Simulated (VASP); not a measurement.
The system is Fe.

```xyz
1
Lattice="-1.3650 1.3650 1.3650 1.3650 -1.3650 1.3650 1.3650 1.3650 -1.3650" Properties=species:S:1:pos:R:3 pbc="T T T"
Fe    0.0000    0.0000    0.0000
```

Base run:

* Program: VASP 6.6.1
* Functional: r2SCAN
* Potentials or basis: VASP PAW PBE potentials, release 64 (Fe)
* Cutoff: 660 eV
* k mesh: 16 × 16 × 16
* Occupations: gaussian, width 0.6 eV
* Spin: no spin polarisation

Its results: band gap on the k mesh zero (bands 4 and 5 overlap by 2.13 eV); pressure 4.5 GPa.

Problem. The run is repeated on the same cell with these changes: occupations from gaussian, width 0.6 eV to methfessel-paxton, width 0.03 eV. What comes out?

Solution. Band gap on the k mesh zero (bands 4 and 5 overlap by 2.12 eV); pressure -0.2 GPa.

Caveats: the PAW data sets were made with another functional, which shifts forces and pressure a little; the run has no spin polarisation; the cell stands under pressure (at least some runs); so wide a smearing shifts energies and pressures (at least some runs).

Time and hardware: of two timed runs behind this (r2SCAN single point), the shorter took 50 s of wall time and the longer 55 s, on one MPI rank of Intel Xeon (Emerald Rapids) or Intel Xeon 8481C. Launch command: `mpirun -np 1 vasp_std > vasp.out`. The hosts were shared, so the times are rough.
